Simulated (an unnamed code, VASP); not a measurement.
# ZnSiP2: VASP beside the unnamed code

```
Zn P Si
1.0
    -2.72206    2.72206    5.29885
     2.72206   -2.72206    5.29885
     2.72206    2.72206   -5.29885
Zn P Si
2 4 2
Direct
  0.75000 0.25000 0.50000
  0.00000 0.00000 0.00000
  0.14230 0.62500 0.01730
  0.60770 0.12500 0.98270
  0.87500 0.85770 0.48270
  0.37500 0.39230 0.51730
  0.25000 0.75000 0.50000
  0.50000 0.50000 0.00000
```

Change from the starting cell: volume scaled by 1.04.

Alike in both runs: task single point; functional PBEsol; k mesh 7 × 7 × 7; occupations fermi-dirac, width 0.05 eV; no spin polarisation.

```csv
,VASP,unnamed code
version,VASP 6.6.1,unnamed code
potentials or method,"VASP PAW PBE potentials, release 64 (Zn, P, Si), cutoff 500 eV","all-electron LAPW, scalar-relativistic"
```

The unnamed code gave:

```
gap on the k mesh at the Fermi level (eV) : 1.27
least direct gap on the mesh (eV)         : 1.27
pressure (GPa)                            : -4.0
rms of the force components (eV/Å)        : 0.030
```

**Question.** Estimate VASP's values.

**Answer.** gap on the k mesh at the Fermi level (eV): 1.27; least direct gap on the mesh (eV): 1.27; pressure (GPa): -3.8; rms of the force components (eV/Å): 0.023.

VASP's potentials were made for PBE, not for PBEsol. Atom by atom the forces differ by 0.006 eV/Å (rms over components). The unnamed code ran all-electron here, and VASP with PAW potentials.

Run times:

- unnamed code: 61 s of wall time on 4 threads of an Intel Xeon Platinum 8375C (Ice Lake), started by `dft run input.yaml --threads 4 --pin off --max-ram 12288MiB --backend cpu --events-out ev --progress --plain --runs-dir out`.

Each time is that of a single run on a shared host, so it is rough. A run may also have computed things that aren't shown. The unnamed code was a development build.
